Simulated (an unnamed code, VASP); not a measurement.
# Two plane-wave programs on Ta

INCAR

```
SYSTEM = Ta
PREC = Accurate
ENCUT = 600
EDIFF = 1E-6
ISMEAR = 0
SIGMA = 0.1
LREAL = .False.
LASPH = .True.
NELM = 60
ALGO = Normal
ISIF = 3
LWAVE = .False.
LCHARG = .False.
GGA = CA
IBRION = 2
NSW = 100
EDIFFG = -0.05
```

File KPOINTS:

```
regular mesh
0
Gamma
  8 8 8
  0 0 0
```

The input POSCAR:

```
Ta
1.0
   -1.6549278100      1.6549278100      1.6549278100
    1.6549278100     -1.6549278100      1.6549278100
    1.6549278100      1.6549278100     -1.6549278100
Ta
1
Direct
    0.0000000000      0.0000000000      0.0000000000
```

Input for the unnamed code:

```yaml
crystal:
  lattice:
    - [-1.65492781, 1.65492781, 1.65492781]
    - [1.65492781, -1.65492781, 1.65492781]
    - [1.65492781, 1.65492781, -1.65492781]
  atoms:
    - { symbol: Ta, position: [0.0, 0.0, 0.0] }
basis:
  ecutwfc: 420
kpoints:
  mp_grid: { grid: [8, 8, 8] }
hamiltonian:
  xc: lda
  pseudopotentials: { kind: paw, paw: { folder: soft_1 } }
scf:
  occupations: { method: gaussian, width: 0.1 }
output:
  forces: true
  stress: true
  eigenvalues: true
relax:
  adjacent_minimum: "off"
  f_tol: 0.05
  max_steps: 80
  cell: { stress_tol: 0.5 }
```

Alike in both runs: task relaxation of cell and atoms; functional LDA; k mesh 8 × 8 × 8; occupations gaussian, width 0.1 eV; no spin polarisation.

```csv
,VASP,unnamed code
version,VASP 6.6.1,unnamed code
potentials or method,"VASP PAW LDA potentials, release 64 (Ta_pv), cutoff 600 eV","scalar-relativistic, plane waves, PAW"
valence electrons in the cell,11,13
```

```tsv
	VASP	unnamed code	unnamed code less VASP
gap on the k mesh at the Fermi level, each at its own relaxed structure (eV)	none	none	-
relaxed volume (Å³/atom)	17.20	17.12	-0.082
relaxed cell length with the largest relative difference (Å)	2.816	2.812	-0.0045
```

LDA's correlation is that of Perdew and Zunger in VASP and of Perdew and Wang (1992) in the unnamed code. A gap of «none» marks a metal or a gap that the smearing closes. VASP's potentials hold 11 valence electrons a cell and the unnamed code's 13, so a difference there can come from the potentials and not from the codes.

Neither program's run includes spin-orbit coupling.

How long it took:

|  | unnamed code | VASP |
| --- | --- | --- |
| wall time | 1.4 s | not given |
| run on | 3 threads | 1 core |
| processor | Intel Xeon at 2.3 GHz | Intel Xeon Platinum 8488C (Sapphire Rapids) |
| launch command | `dft run input.yaml --threads 3 --pin off --max-ram 6144MiB --backend cpu --events-out ev --progress --plain --runs-dir out` | `mpirun -np 1 vasp_std > vasp.out` |

Each run was timed once on a shared host, so it is rough. The unnamed code's time covers its whole relaxation, of 5 steps. The unnamed code was a development build. These times show the scale of the cost.
